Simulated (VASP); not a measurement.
# GaN (P6_3mc) in VASP: single point with LDA

Aim: the single point of GaN with LDA.

Program: VASP 6.6.1. These are calculated values, not measurements. Logs are shortened: lines on timing, memory, paths and dates and some standing lists are left out, and cuts for length are marked.

## Step 1: The cell of the first run

Symmetry: P6_3mc, No. 186, hexagonal system. The conventional cell has a = 3.152 Å, b = 3.152 Å, c = 5.138 Å, α = 90.00°, β = 90.00°, γ = 120.00°. Within 2.6 Å of Ga (site symmetry 3m) lie 4 N at 1.93 Å. Within 2.6 Å of N (site symmetry 3m) lie 4 Ga at 1.93 Å.

## Step 2: Single point, LDA

The input, INCAR:

```
SYSTEM = GaN
ALGO = Normal
EDIFF = 1E-6
ENCUT = 1330
GGA = CA
GGA_COMPAT = .FALSE.
ISIF = 2
ISMEAR = 0
LASPH = .TRUE.
LCHARG = .FALSE.
LREAL = .FALSE.
LWAVE = .FALSE.
NBANDS = 26
NELM = 120
PREC = Accurate
SIGMA = 0.01
```

The input, KPOINTS:

```
k-points
0
G
  12 12 4
  0 0 0
```

The input, POSCAR:

```
GaN
1.0
    3.1517581998      0.0000000000      0.0000000000
   -1.5758790999      2.7295026676      0.0000000000
    0.0000000000      0.0000000000      5.1382749165
Ga N
2 2
Direct
    0.3333333333      0.6666666667     -0.0007020541
    0.6666666667      0.3333333333      0.4992979459
    0.3333333333      0.6666666667      0.3757020541
    0.6666666667      0.3333333333      0.8757020541
```

Potentials or basis: VASP PAW LDA potentials, release 64 (Ga_d, N_h).

The run is started by

```
cat potpaw_LDA.64/Ga_d/POTCAR potpaw_LDA.64/N_h/POTCAR > POTCAR
mpirun -np 1 vasp_std > vasp.out
```

OUTCAR:

```text
SYSTEM = GaN
   EDIFF = 1E-6
   ENCUT = 1330
   GGA = CA
   ISIF = 2
   ISMEAR = 0
   LASPH = .TRUE.
   LREAL = .FALSE.
   NELM = 120
   PREC = Accurate

 ion  position               nearest neighbor table
   1  0.333  0.667  0.999-   4 1.93   4 1.93   4 1.93   3 1.93
   2  0.667  0.333  0.499-   3 1.93   3 1.93   3 1.93   4 1.93
   3  0.333  0.667  0.376-   2 1.93   2 1.93   2 1.93   1 1.93
   4  0.667  0.333  0.876-   1 1.93   1 1.93   1 1.93   2 1.93

  LATTYP: Found a hexagonal cell.
 ALAT       =     3.1517581998
 C/A-ratio  =     1.6302884266

  Lattice vectors:

 A1 = (   3.1517581998,   0.0000000000,   0.0000000000)
 A2 = (  -1.5758790999,   2.7295026676,   0.0000000000)
 A3 = (   0.0000000000,   0.0000000000,   5.1382749165)

Analysis of symmetry for initial positions (statically):
=====================================================================
 Subroutine PRICEL returns:
 Original cell was already a primitive cell.

 Routine SETGRP: Setting up the symmetry group for a
 hexagonal supercell.

 Subroutine GETGRP returns: Found 12 space group operations
 (whereof  6 operations were pure point group operations)
 out of a pool of 24 trial point group operations.

The static configuration has the point symmetry C_3v.
 The point group associated with its full space group is C_6v.

Analysis of symmetry for dynamics (positions and initial velocities):
=====================================================================
 Subroutine PRICEL returns:
 Original cell was already a primitive cell.

 Routine SETGRP: Setting up the symmetry group for a
 hexagonal supercell.

 Subroutine GETGRP returns: Found 12 space group operations
 (whereof  6 operations were pure point group operations)
 out of a pool of 24 trial point group operations.

The dynamic configuration has the point symmetry C_3v.
 The point group associated with its full space group is C_6v.

 Subroutine INISYM returns: Found 12 space group operations
 (whereof  6 operations are pure point group operations),
 and found     1 'primitive' translations

----------------------------------------------------------------------------------------

                                     Primitive cell

  volume of cell :      44.2032

  direct lattice vectors                    reciprocal lattice vectors
     3.151758200  0.000000000  0.000000000     0.317283223  0.183183554  0.000000000
    -1.575879100  2.729502668  0.000000000     0.000000000  0.366367109  0.000000000
     0.000000000  0.000000000  5.138274917     0.000000000  0.000000000  0.194617847

  length of vectors
     3.151758200  3.151758200  5.138274917     0.366367109  0.366367109  0.194617847

  position of ions in fractional coordinates (direct lattice)
     0.333333333  0.666666667  0.999297946
     0.666666667  0.333333333  0.499297946
     0.333333333  0.666666667  0.375702054
     0.666666667  0.333333333  0.875702054

  ion indices of the primitive-cell ions
   primitive index   ion index
                 1           1
                 2           2
                 3           3
                 4           4

----------------------------------------------------------------------------------------

 KPOINTS: k-points

Automatic generation of k-mesh.
 Grid dimensions read from file:
 generate k-points for:   12   12    4

 Generating k-lattice:

  Cartesian coordinates                     Fractional coordinates (reciprocal lattice)
     0.026440269  0.015265296  0.000000000     0.083333333  0.000000000  0.000000000
     0.000000000  0.030530592  0.000000000     0.000000000  0.083333333  0.000000000
     0.000000000  0.000000000  0.048654462     0.000000000  0.000000000  0.250000000

  Length of vectors
     0.030530592  0.030530592  0.048654462

  Shift w.r.t. Gamma in fractional coordinates (k-lattice)
     0.000000000  0.000000000  0.000000000

 Subroutine IBZKPT returns following result:
 ===========================================

 Found     57 irreducible k-points:

 Following reciprocal coordinates:
            Coordinates               Weight
  0.000000  0.000000  0.000000      1.000000
  0.083333  0.000000  0.000000      6.000000
  0.166667  0.000000  0.000000      6.000000
  0.250000  0.000000  0.000000      6.000000
  0.333333  0.000000  0.000000      6.000000
  0.416667  0.000000  0.000000      6.000000
[... 16 lines left out ...]
  0.250000  0.000000  0.250000     12.000000
  0.333333  0.000000  0.250000     12.000000
 [... further k-points ...]
   k-points           NKPTS =     57   k-points in BZ     NKDIM =     57   number of bands    NBANDS=     26
   number of dos      NEDOS =    301   number of ions     NIONS =      4
   total plane-waves  NPLWV = 102400
   dimension x,y,z NGX =    40 NGY =   40 NGZ =   64
   dimension x,y,z NGXF=    80 NGYF=   80 NGZF=  128
   ions per type =               2   2
   NGX,Y,Z   is equivalent  to a cutoff of  21.10, 21.10, 20.71 a.u.
   NGXF,Y,Z  is equivalent  to a cutoff of  42.20, 42.20, 41.41 a.u.
 SYSTEM =  GaN
   PREC   = accura    normal or accurate (medium, high low for compatibility)
   ISTART =      0    job   : 0-new  1-cont  2-samecut
   ICHARG =      2    charge: 1-file 2-atom 10-const
   ISPIN  =      1    spin polarized calculation?
   LNONCOLLINEAR =      F non collinear calculations
   LSORBIT =      F    spin-orbit coupling
   LASPH  =      T    aspherical Exc in radial PAW
   ENCUT  = 1330.0 eV  97.75 Ry    9.89 a.u.   9.37  9.37 15.28*2*pi/ulx,y,z
   NELM   =    120;   NELMIN=  2; NELMDL= -5     # of ELM steps
   EDIFF  = 0.1E-05   stopping-criterion for ELM
   LREAL  =      F    real-space projection
   EDIFFG = 0.1E-04   stopping-criterion for IOM
   NSW    =      0    number of steps for IOM
   IBRION =     -1    ionic relax: 0-MD 1-quasi-New 2-CG
   NFREE  =      0    steps in history (QN), initial steepest desc. (CG)
   ISIF   =      2    stress and relaxation
   ISYM   =      2    0-nonsym 1-usesym 2-fastsym
   POTIM  = 0.5000    time-step for ionic-motion
   TEBEG  =    0.0;   TEEND  =   0.0 temperature during run
   PSTRESS=    0.0 pullay stress
   NELECT =      36.0000    total number of electrons
   NUPDOWN=      -1.0000    fix difference up-down
   EMIN   =  10.00;   EMAX   =-10.00  energy-range for DOS
   EFERMI =   0.00;   METHOD = LEGACY
   ISMEAR =     0;   SIGMA  =   0.01  broadening in eV -4-tet -1-fermi 0-gaus
   EFERMI_NEDOS =   21; number of points for ismear=-14 and -15
   IALGO  =     38    algorithm
   IMIX   =      4    mixing-type and parameters
     AMIX     =   0.40;   BMIX     =  1.00
     AMIX_MAG =   1.60;   BMIX_MAG =  1.00
  volume/ion in A,a.u.               =      11.05        74.57
  Fermi-wavevector in a.u.,A,eV,Ry     =   1.528825  2.889060 31.800973  2.337306
  Thomas-Fermi vector in A             =   2.636530
   LORBIT       =      0    0 simple, 1 ext, 2 COOP (PROOUT), +10 PAW based schemes
   GGA     = CA    functional components
   LHFCALC =     F    Hartree Fock is set to
   AEXX    =    0.0000 exact exchange contribution
   IVDW    =     0    specifies the selected vdW correction
   LEPSILON=     F    determine dielectric tensor
   LRPA    =     F    only Hartree local field effects (RPA)
 non-spin polarized calculation
 Gauss-broadening in eV      SIGMA  =   0.01
  energy-cutoff  :     1330.00
  volume of cell :       44.20
 maximum number of plane-waves:      4914
 NGX is ok and might be reduce to    40

 number of electron      36.0000000 magnetization

 Free energy of the ion-electron system (eV)
  ---------------------------------------------------
  ext. energy  EPLUGINS =         0.00000000
  ---------------------------------------------------
  free energy    TOTEN  =       -27.91654624 eV

  energy without entropy =      -27.91654624  energy(sigma->0) =      -27.91654624

 E-fermi :   5.8278     XC(G=0): -12.3141

 val. band max:        5.7597409719   @ k =   0.0000   0.0000   0.0000
 cond. band min:       7.9075142803   @ k =   0.0000   0.0000   0.0000
 fundamental gap:      2.1477733084
 Fermi energy:         5.8278184174

 k-point     1 :       0.0000    0.0000    0.0000
  band No.  band energies     occupation
      1     -10.3819      2.00000
      2      -9.4010      2.00000
      3      -7.8278      2.00000
      4      -7.8105      2.00000
      5      -7.8105      2.00000
      6      -7.7434      2.00000
[... 18 lines left out ...]
     25      17.5411      0.00000
     26      17.5411      0.00000

 k-point     2 :       0.0833    0.0000    0.0000
  band No.  band energies     occupation
      1     -10.3077      2.00000
      2      -9.3821      2.00000
      3      -7.8211      2.00000
      4      -7.7994      2.00000
      5      -7.7884      2.00000
      6      -7.7353      2.00000
[... 18 lines left out ...]
     25      17.1834      0.00000
     26      17.7013      0.00000

 k-point     3 :       0.1667    0.0000    0.0000
  band No.  band energies     occupation
      1     -10.1053      2.00000
      2      -9.3361      2.00000
      3      -7.7947      2.00000
      4      -7.7723      2.00000
      5      -7.7299      2.00000
      6      -7.6953      2.00000
[... 18 lines left out ...]
     25      17.1893      0.00000
     26      18.0706      0.00000

 k-point     4 :       0.2500    0.0000    0.0000
  band No.  band energies     occupation
      1      -9.8381      2.00000
      2      -9.2863      2.00000
      3      -7.7674      2.00000
      4      -7.7455      2.00000
      5      -7.6789      2.00000
      6      -7.6306      2.00000
[... 18 lines left out ...]
     25      17.2195      0.00000
     26      18.5715      0.00000
[... 496 lines left out ...]
      1      -9.9418      2.00000
      2      -9.3866      2.00000
      3      -7.7857      2.00000
      4      -7.7639      2.00000
      5      -7.7347      2.00000
      6      -7.7033      2.00000
[... 18 lines left out ...]
     25      16.6547      0.00000
     26      17.6281      0.00000

 k-point    23 :       0.2500    0.0000    0.2500
  band No.  band energies     occupation
      1      -9.7084      2.00000
      2      -9.3154      2.00000
      3      -7.7673      2.00000
      4      -7.7301      2.00000
      5      -7.7055      2.00000
      6      -7.6486      2.00000
[... 18 lines left out ...]
     25      16.7707      0.00000
     26      18.1966      0.00000

 k-point    24 :       0.3333    0.0000    0.2500
  band No.  band energies     occupation
      1      -9.5088      2.00000
      2      -9.2628      2.00000
      3      -7.7640      2.00000
      4      -7.7081      2.00000
      5      -7.6842      2.00000
      6      -7.5964      2.00000
[... 18 lines left out ...]
     25      16.8433      0.00000
     26      18.8071      0.00000

 [... further k-points ...]

------------------------ aborting loop because EDIFF is reached ----------------------------------------

  FORCE on cell =-STRESS in cart. coord.  units (eV):
  Direction    XX          YY          ZZ          XY          YZ          ZX
  --------------------------------------------------------------------------------------
  -------------------------------------------------------------------------------------
  Total        0.3407090      0.3407090      0.3413473      0.0000000      0.0000000      0.0000000
  in kB       12.3492459     12.3492459     12.3723825      0.0000000      0.0000000      0.0000000
  external PRESSURE =      12.3569581 kB  Pullay stress =       0.0000000 kB

 VOLUME and BASIS-vectors are now :
 -----------------------------------------------------------------------------
  energy-cutoff  :     1330.00
  volume of cell :       44.20
      direct lattice vectors                 reciprocal lattice vectors
     3.151758200  0.000000000  0.000000000     0.317283223  0.183183554  0.000000000
    -1.575879100  2.729502668  0.000000000     0.000000000  0.366367109  0.000000000
     0.000000000  0.000000000  5.138274917     0.000000000  0.000000000  0.194617847

 POSITION                                       TOTAL-FORCE (eV/Angst)
 -----------------------------------------------------------------------------------
     -0.00000      1.81967      5.13467         0.000000     -0.000000      0.001106
      1.57588      0.90983      2.56553        -0.000000      0.000000      0.001106
     -0.00000      1.81967      1.93046        -0.000000      0.000000     -0.001106
      1.57588      0.90983      4.49960         0.000000      0.000000     -0.001106
 -----------------------------------------------------------------------------------
    total drift:                               -0.000000      0.000000      0.000155

  FREE ENERGIE OF THE ION-ELECTRON SYSTEM (eV)
  ---------------------------------------------------
  free  energy   TOTEN  =       -27.9165462393 eV

  energy  without entropy=      -27.9165462393  energy(sigma->0) =      -27.91654624
```

It took 3.1 min on 1 thread of Intel Xeon Platinum 8488C (Sapphire Rapids), shared host; peak memory 0.4 GiB.

What came out:

```yaml
Free_energy: -27.9165 eV
Pressure: 1.2 GPa
Band_gap_on_the_k_mesh: 2.15 eV
```

Levels at points of the mesh, in eV from the valence-band top:
| k point | band 14 | band 15 | band 16 | band 17 | band 18 | band 19 | band 20 | band 21 | band 22 | band 23 |
| --- | --- | --- | --- | --- | --- | --- | --- | --- | --- | --- |
| (0.00, 0.00, 0.00) | -1.08 | -1.08 | -0.05 | 0.00 | 0.00 | 2.15 | 4.39 | 9.22 | 9.90 | 9.90 |
| (0.50, 0.00, 0.00) | -5.46 | -4.41 | -2.88 | -2.34 | -1.05 | 5.00 | 5.67 | 6.00 | 8.72 | 10.41 |
| (0.00, 0.00, 0.50) | -3.92 | -0.56 | -0.56 | -0.56 | -0.56 | 4.41 | 4.41 | 8.47 | 8.47 | 10.44 |
| (0.50, 0.00, 0.50) | -6.85 | -2.04 | -2.04 | -1.99 | -1.99 | 4.39 | 4.39 | 7.81 | 7.81 | 10.00 |

Expect the measured gap to be larger: semilocal functionals such as LDA lack the derivative discontinuity.
